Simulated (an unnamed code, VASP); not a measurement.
# Two plane-wave programs on VN2

Contents of INCAR:

```
  ALGO = Normal
  EDIFF = 1E-7
  ENCUT = 520
  GGA = PS
  ISIF = 2
  ISMEAR = 1
  LASPH = True
  LCHARG = False
  LREAL = False
  LWAVE = False
  NBANDS = 32
  NELM = 100
  PREC = Accurate
  SIGMA = 0.01
```

KPOINTS

```
k-points
0
Gamma
  12 12 12
```

File POSCAR:

```
VN2
1.0
   -2.1507500000      2.1507500000      2.4913500000
    2.1507500000     -2.1507500000      2.4913500000
    2.1507500000      2.1507500000     -2.4913500000
V N
2 4
Direct
    0.2500000000      0.2500000000      0.0000000000
    0.7500000000      0.7500000000      0.0000000000
    0.1151000000      0.6151000000      0.7302000000
    0.6151000000      0.8849000000      0.5000000000
    0.8849000000      0.3849000000      0.2698000000
    0.3849000000      0.1151000000      0.5000000000
```

Input for the unnamed code:

```yaml
crystal:
  lattice:
    - [-2.15075, 2.15075, 2.49135]
    - [2.15075, -2.15075, 2.49135]
    - [2.15075, 2.15075, -2.49135]
  atoms:
    - { symbol: V, position: [0.25, 0.25, 0.0] }
    - { symbol: V, position: [0.75, 0.75, 0.0] }
    - { symbol: "N", position: [0.1151, 0.6151, 0.7302] }
    - { symbol: "N", position: [0.6151, 0.8849, 0.5] }
    - { symbol: "N", position: [0.8849, 0.3849, 0.2698] }
    - { symbol: "N", position: [0.3849, 0.1151, 0.5] }
basis:
  ecutwfc: 420
kpoints:
  mp_grid: { grid: [12, 12, 12] }
hamiltonian:
  xc: pbesol
scf:
  occupations: { method: cold, width: 0.01 }
output:
  forces: true
  stress: true
  eigenvalues: true
```

Alike in both runs: task single point; functional PBEsol; k mesh 12 × 12 × 12; no spin polarisation.

```csv
,VASP,unnamed code
version,VASP 6.6.1,unnamed code
potentials or method,"VASP PAW PBE potentials, release 64 (V_sv, N)","scalar-relativistic, plane waves, PAW"
plane-wave cutoff (eV),520,420
occupations,"methfessel-paxton of order 1, width 0.01 eV","cold, width 0.01 eV"
valence electrons in the cell,46,46
```

The unnamed code gave:

- gap on the k mesh at the Fermi level (eV): none
- pressure (GPa): -11.6
- traceless stress, the component that is largest in VASP (GPa): -0.39
- rms of the force components (eV/Å): 0.219

**Question.** Which values does VASP return?

**Answer.** gap on the k mesh at the Fermi level (eV): none; pressure (GPa): -10.9; traceless stress, the component that is largest in VASP (GPa): -0.74; rms of the force components (eV/Å): 0.182.

VASP's potentials were made for PBE, not for PBEsol. Atom by atom the forces differ by 0.038 eV/Å (rms over components). A gap of «none» marks a metal or a gap that the smearing closes.

How long it took:

|  | unnamed code | VASP |
| --- | --- | --- |
| wall time | 17 s | not given |
| run on | 1 thread | 1 core |
| processor | Intel Xeon Platinum 8259CL (Skylake/Cascade Lake) | Intel Xeon 8259CL |
| launch command | `dft run input.yaml --threads 1 --pin off --max-ram 2560MiB --backend cpu --events-out ev --progress --plain --runs-dir out` | `mpirun -np 1 vasp_std > vasp.out` |

Each run was timed once on a host shared with other jobs, which can slow it. A time includes anything else that the run computed. The unnamed code was a development build.
